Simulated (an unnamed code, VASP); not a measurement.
## HfGa2Te3 in VASP and in the unnamed code

File INCAR:

```
SYSTEM = HfGa2Te3
  PREC = Accurate
  ENCUT = 520
  EDIFF = 1E-6
  ISMEAR = 0
  SIGMA = 0.1
  LREAL = .FALSE.
  LASPH = .TRUE.
  NELM = 80
  ALGO = Normal
  ISIF = 2
  LWAVE = .FALSE.
  LCHARG = .TRUE.
  GGA = PE
  LELF = .TRUE.
  LVHAR = .TRUE.
  NBANDS = 36
```

KPOINTS

```
Automatic mesh
0
G
  4 4 4
  0 0 0
```

The input POSCAR:

```
HfGa2Te3
1.0
   -2.8877374200      2.8877374200      5.4186065100
    2.8877374200     -2.8877374200      5.4186065100
    2.8877374200      2.8877374200     -5.4186065100
Hf Ga Te
1 2 3
Direct
    0.5000000000      0.5000000000      0.0000000000
    0.7500000000      0.2500000000      0.5000000000
    0.2500000000      0.7500000000      0.5000000000
    0.5000000000      0.0000000000      0.5000000000
    0.0000000000      0.5000000000      0.5000000000
    0.0000000000      0.0000000000      0.0000000000
```

Input for the unnamed code:

```yaml
crystal:
  lattice:
    - [-2.88773742, 2.88773742, 5.41860651]
    - [2.88773742, -2.88773742, 5.41860651]
    - [2.88773742, 2.88773742, -5.41860651]
  atoms:
    - { symbol: Hf, position: [0.5, 0.5, 0.0] }
    - { symbol: Ga, position: [0.75, 0.25, 0.5] }
    - { symbol: Ga, position: [0.25, 0.75, 0.5] }
    - { symbol: Te, position: [0.5, 0.0, 0.5] }
    - { symbol: Te, position: [0.0, 0.5, 0.5] }
    - { symbol: Te, position: [0.0, 0.0, 0.0] }
basis:
  ecutwfc: 420
kpoints:
  mp_grid: { grid: [4, 4, 4] }
hamiltonian:
  xc: pbe
scf:
  occupations: { method: gaussian, width: 0.1 }
  lower_state_search: "off"
output:
  forces: true
  stress: true
  eigenvalues: true
```

Alike in both runs: task single point; functional PBE; k mesh 4 × 4 × 4; occupations gaussian, width 0.1 eV; no spin polarisation.

```csv
,VASP,unnamed code
version,VASP 6.6.1,unnamed code
potentials or method,"VASP PAW PBE potentials, release 64 (Hf_pv, Ga_d, Te)","scalar-relativistic, plane waves, PAW"
plane-wave cutoff (eV),520,420
valence electrons in the cell,54,100
```

|  | VASP | unnamed code | unnamed code less VASP |
| --- | --- | --- | --- |
| gap on the k mesh at the Fermi level (eV) | none | none | - |
| pressure (GPa) | 3.8 | 3.9 | +0.04 |
| traceless stress, the component that is largest in VASP (GPa) | 4.09 | 4.00 | -0.091 |

A gap of «none» marks a metal or a gap that the smearing closes. VASP's potentials hold 54 valence electrons a cell and the unnamed code's 100, so a difference there can come from the potentials and not from the codes.

The k mesh is coarse, so the values compare programs but aren't converged. Neither program's run includes spin-orbit coupling.

Run times:

|  | VASP | unnamed code |
| --- | --- | --- |
| wall time | not given | 18 s |
| run on | 1 core | 1 thread |
| processor | Intel Xeon 6975P-C (Granite Rapids) | Intel Xeon at 2.5 GHz (Skylake/Cascade Lake) |
| launch command | `mpirun -np 1 vasp_std > vasp.out` | `dft run input.yaml --threads 1 --pin off --max-ram 2560MiB --backend cpu --events-out ev --progress --plain --runs-dir out` |

Each run was timed once on a shared host, so it is rough. A time includes anything else that the run computed. The unnamed code was a development build.
